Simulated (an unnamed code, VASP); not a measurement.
One calculation of AlN, two programs

The input POSCAR:

```
AlN
1.0
    0.0000000000      2.0491514780      1.9964597140
    2.0491514780      0.0000000000      1.9964597140
    2.0491514780      2.0491514780      0.0000000000
Al N
1 1
Direct
    0.0000000000      0.0000000000      0.0000000000
    0.5000000000      0.5000000000      0.5000000000
```

INCAR.step1

```
SYSTEM = AlN
PREC = Accurate
ENCUT = 520
EDIFF = 1E-5
ISMEAR = 0
SIGMA = 0.01
LREAL = .False.
LASPH = .True.
NELM = 100
ALGO = Normal
ISIF = 2
LWAVE = .True.
NBANDS = 11
GGA = PE
```

INCAR.step2

```
SYSTEM = AlN
PREC = Accurate
ENCUT = 520
EDIFF = 1E-6
ISMEAR = 0
SIGMA = 0.01
LREAL = .False.
LASPH = .True.
NELM = 100
ALGO = Normal
ISIF = 2
LWAVE = .False.
LCHARG = .True.
GGA = PE
LHFCALC = .True.
HFSCREEN = 0.2079
PRECFOCK = Normal
LELF = .True.
LVHAR = .True.
NBANDS = 11
ISTART = 1
```

The input KPOINTS:

```
Automatic mesh
0
Gamma
  8 8 8
  0 0 0
```

Input for the unnamed code:

```yaml
crystal:
  lattice:
    - [0.0, 2.049151478, 1.996459714]
    - [2.049151478, 0.0, 1.996459714]
    - [2.049151478, 2.049151478, 0.0]
  atoms:
    - { symbol: Al, position: [0.0, 0.0, 0.0] }
    - { symbol: "N", position: [0.5, 0.5, 0.5] }
kpoints:
  mp_grid: { grid: [8, 8, 8] }
  band_path:
    path:
      - [0.0, 0.0, 0.0]
      - [0.5, 0.0, 0.5]
      - [0.625, 0.25, 0.625]
      - [0.375, 0.375, 0.75]
      - [0.5, 0.5, 0.5]
      - [0.5, 0.25, 0.75]
    npoints: 1
hamiltonian:
  xc: hse06
scf:
  occupations: { method: fixed }
  n_extra_bands: 4
output:
  forces: true
  stress: true
  eigenvalues: true
```

Change from the starting cell: epitaxial_xy strain +1.5%.

Alike in both runs: task single point; functional HSE06; k mesh 8 × 8 × 8; no spin polarisation.

|  | VASP | unnamed code |
| --- | --- | --- |
| version | VASP 6.6.1 | unnamed code |
| potentials or method | VASP PAW PBE potentials, release 64 (Al, N) | plane waves, PAW |
| plane-wave cutoff (eV) | 520 | 420 |
| occupations | gaussian, width 0.01 eV | fixed |
| valence electrons in the cell | 8 | 8 |

```tsv
	VASP	unnamed code	unnamed code less VASP
gap on the k mesh at the Fermi level (eV)	5.59	5.66	+0.071
pressure (GPa)	-6.0	-6.1	-0.09
traceless stress, the component that is largest in VASP (GPa)	4.58	4.63	+0.043
```

The unnamed code's warnings: stress exchange threshold loose, stress scf threshold loose.
